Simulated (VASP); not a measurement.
Input of a VASP 6.6.1 run:

File INCAR:

```
PREC     = Accurate       # precision mode
ENCUT    = 520            # plane-wave cutoff, eV
EDIFF    = 1E-6           # SCF threshold, eV
ISMEAR   = 0              # smearing method
SIGMA    = 0.15           # smearing width, eV
LREAL    = F              # projectors in reciprocal space
LASPH    = T              # aspherical terms in the spheres
NELM     = 100            # most SCF steps
ALGO     = Normal         # electronic algorithm
ISIF     = 2              # what is computed and relaxed
LWAVE    = F              # write WAVECAR
LCHARG   = T              # write CHGCAR
GGA      = PE             # functional
LELF     = T              # ELF
LVHAR    = T            
NBANDS   = 16             # bands
```

File KPOINTS:

```
regular mesh
0
Gamma
  22 12 22
```

POSCAR

```
GaAs
1.0
    2.6990449059      0.0000000000      0.0000000000
    0.0000000000      5.4493498115      0.0000000000
    0.0000000000      0.0000000000      3.1560341111
Ga As
1 1
Direct
    0.0000000000      0.5000000000      0.8247705927
    0.0000000000      0.0000000000      0.8252294073
```

Potentials or basis: VASP PAW PBE potentials, release 64 (Ga_d, As).

Launch:

```sh
$ cat potpaw_PBE.64/Ga_d/POTCAR potpaw_PBE.64/As/POTCAR > POTCAR
$ mpirun -np 1 vasp_std > vasp.out
```

**Question.** Estimate the pressure.

**Answer.** -4.6 GPa.

**Question.** What does it give for the band gap on the k mesh?

**Answer.** Zero (band 9 reaches 6.10 eV, above the bottom of band 10 at 2.33 eV).

Stress tensor (GPa, compression positive):
```
-2.21  0.00  0.00
 0.00 -1.95  0.00
 0.00  0.00 -9.54
```

Caveat: the cell differs from its parent crystal (strain +0.1500 x Voigt [0, 0, 1, 0, 0, 0]).

Cost: the PBE single point behind this (2 atoms in its input) took 3 min of wall time on one MPI rank of Intel Xeon 6975P-C (Granite Rapids). The host was shared, so the time is rough.
